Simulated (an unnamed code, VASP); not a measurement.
GeB2C3 in VASP and in the unnamed code

```
Ge B C
1.0
     3.64611    0.00000    0.00000
     0.00000    4.78113    0.00000
     0.00000    0.00000    5.67460
Ge B C
1 2 3
Direct
  0.50000 0.00000 0.00000
  0.50000 0.50000 0.86394
  0.50000 0.50000 0.13606
  0.50000 0.50000 0.38975
  0.50000 0.50000 0.61025
  0.00000 0.00000 0.00000
```

Alike in both runs: functional PBE; k mesh 10 × 8 × 8; occupations gaussian, width 0.1 eV; no spin polarisation.

The unnamed code relaxed the structure, and its values are those at the end. VASP's run is a single point on that final structure, the one shown.

|  | VASP | unnamed code |
| --- | --- | --- |
| version | VASP 6.6.1 | unnamed code |
| potentials or method | VASP PAW PBE potentials, release 64 (Ge_d, B, C) | scalar-relativistic, plane waves, PAW |
| plane-wave cutoff (eV) | 520 | 420 |
| valence electrons in the cell | 32 | 32 |

VASP gave:

| Item | Value |
| --- | --- |
| gap on the k mesh at the Fermi level (eV) | none |
| pressure (GPa) | -0.1 |
| rms of the force components (eV/Å) | 0.020 |

Task: Which values does the unnamed code return?

Result: gap on the k mesh at the Fermi level (eV): none; pressure (GPa): 0.0; rms of the force components (eV/Å): 0.000.

A gap of «none» marks a metal or a gap that the smearing closes. The functional is the same, so the differences come from potentials, cutoffs and numerics.

Cost of the runs:

- unnamed code: 170 s of wall time on 1 thread of an Arm Neoverse N1, started by `dft run input.yaml --threads 1 --pin off --max-ram 2560MiB --backend cpu --events-out ev --progress --plain --runs-dir out`.

Each run was timed once on a host shared with other jobs, which can slow it. The unnamed code's time covers its whole relaxation, of 5 steps. The unnamed code was a development build.
